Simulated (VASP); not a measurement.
BN: relaxation of cell and atoms with r2SCAN+rVV10

BN:

```
B N
1.0
     0.00000    1.81300    1.81300
     1.81300    0.00000    1.81300
     1.81300    1.81300    0.00000
B N
1 1
Cartesian
  0.0000 0.0000 0.0000
  0.9065 0.9065 0.9065
```

| Property | Result |
| --- | --- |
| Program | VASP 6.6.1 |
| Task | relaxation of cell and atoms |
| Functional | r2SCAN |
| Dispersion | rVV10 |
| Potentials or basis | VASP PAW PBE potentials, release 64 (B, N) |
| Cutoff | 660 eV |
| k mesh | 12 × 12 × 12 |
| Occupations | gaussian, width 0.02 eV |
| Spin | no spin polarisation |
| Dipole correction | no |
| Further INCAR settings | ALGO = Normal; EDIFF = 1e-07; IBRION = 2; EDIFFG = -0.002; NSW = 100; ISIF = 3 |

```
Relaxed volume                        : 5.88 Å³/atom
Relaxed cell                          : a = 2.553 Å, b = 2.553 Å, c = 2.553 Å, α = 60.00°, β = 60.00°, γ = 60.00°
Space group after relaxing (to 0.1 Å) : F-43m (No. 216)
Energy gained by relaxing             : 1.2 meV/atom
Ionic steps                           : 3
Pressure after relaxing               : 0.0 GPa
Band gap on the k mesh                : 4.94 eV (least direct gap 9.53 eV)
```

Step by step:
```tsv
step	energy change (eV)	largest force (eV/Å)	pressure (GPa)	volume (Å³)
1	0.0000	0.0000	-4.93	11.92
2	0.0004	0.0000	5.60	11.61
3	-0.0024	0.0000	0.00	11.77
```

Final structure:
```cif
data_structure
_symmetry_space_group_name_H-M 'P 1'
_symmetry_Int_Tables_number 1
_cell_length_a 2.5531
_cell_length_b 2.5531
_cell_length_c 2.5531
_cell_angle_alpha 60.000
_cell_angle_beta 60.000
_cell_angle_gamma 60.000
_cell_volume 11.77
loop_
_atom_site_label
_atom_site_type_symbol
_atom_site_fract_x
_atom_site_fract_y
_atom_site_fract_z
_atom_site_occupancy
B1 B 0.00000 0.00000 0.00000 1
N1 N 0.25000 0.25000 0.25000 1
```

Levels at points of the mesh, in eV from the valence-band top:
```
           k point  band 1  band 2  band 3  band 4  band 5  band 6  band 7  band 8
(0.00, 0.00, 0.00)  -21.35    0.00    0.00    0.00    9.53    9.53    9.53   11.09
(0.50, 0.00, 0.00)  -17.03  -11.14   -2.02   -2.02   10.81   11.47   11.47   16.40
(0.50, 0.50, 0.00)  -15.60   -9.36   -5.12   -5.12    4.94    9.80   19.31   19.31
```

Wall time 3.3 min on 1 thread of Intel Xeon 8481C, with other jobs on the host, peak memory 0.21 GiB.

Caveat: the PAW data sets were made with another functional, which shifts forces and pressure a little. A k mesh can miss the band edges.
